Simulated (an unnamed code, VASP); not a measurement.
B in VASP and in the unnamed code

File INCAR:

```
PREC     = Accurate       # precision mode
ENCUT    = 520            # plane-wave cutoff, eV
EDIFF    = 1E-7           # SCF threshold, eV
ISMEAR   = 0              # smearing method
SIGMA    = 0.1            # smearing width, eV
LREAL    = False          # projectors in reciprocal space
LASPH    = True           # aspherical terms in the spheres
NELM     = 60             # most SCF steps
ALGO     = Normal         # electronic algorithm
ISIF     = 2              # what is computed and relaxed
LWAVE    = False          # write WAVECAR
LCHARG   = False          # write CHGCAR
GGA      = PE             # functional
NBANDS   = 22             # bands
```

Contents of KPOINTS:

```
regular mesh
0
Gamma
  6 6 6
```

POSCAR

```
B
1.0
    3.6620232866      0.0000000000      0.0000000000
    0.0000000000      3.6620232866      0.0000000000
    0.0000000000      0.0000000000      3.6620232866
B
8
Direct
    0.5000000000      0.5000000000      0.5000000000
    0.0000000000      0.0000000000      0.0000000000
    0.2500000000      0.0000000000      0.5000000000
    0.5000000000      0.2500000000      0.0000000000
    0.5000000000      0.7500000000      0.0000000000
    0.7500000000      1.0000000000      0.5000000000
    0.0000000000      0.5000000000      0.7500000000
    0.0000000000      0.5000000000      0.2500000000
```

Input for the unnamed code:

```yaml
crystal:
  lattice:
    - [3.6620232866, 0.0, 0.0]
    - [0.0, 3.6620232866, 0.0]
    - [0.0, 0.0, 3.6620232866]
  atoms:
    - { symbol: B, position: [0.5, 0.5, 0.5] }
    - { symbol: B, position: [0.0, 0.0, 0.0] }
    - { symbol: B, position: [0.25, 0.0, 0.5] }
    - { symbol: B, position: [0.5, 0.25, 0.0] }
    - { symbol: B, position: [0.5, 0.75, 0.0] }
    - { symbol: B, position: [0.75, 1.0, 0.5] }
    - { symbol: B, position: [0.0, 0.5, 0.75] }
    - { symbol: B, position: [0.0, 0.5, 0.25] }
basis:
  ecutwfc: 420
kpoints:
  mp_grid: { grid: [6, 6, 6] }
hamiltonian:
  xc: pbe
scf:
  occupations: { method: gaussian, width: 0.1 }
output:
  forces: true
  stress: true
  eigenvalues: true
```

Alike in both runs: task single point; functional PBE; k mesh 6 × 6 × 6; occupations gaussian, width 0.1 eV; no spin polarisation.

```csv
,VASP,unnamed code
version,VASP 6.6.1,unnamed code
potentials or method,"VASP PAW PBE potentials, release 64 (B)","scalar-relativistic, plane waves, PAW"
plane-wave cutoff (eV),520,420
valence electrons in the cell,24,24
```

VASP gave:

```
gap on the k mesh at the Fermi level (eV) : none
pressure (GPa)                            : 1.4
```

Problem. Which values does the unnamed code return?

Solution. gap on the k mesh at the Fermi level (eV): none; pressure (GPa): 1.5.

A gap of «none» marks a metal or a gap that the smearing closes. The functional is the same, so the differences come from potentials, cutoffs and numerics.
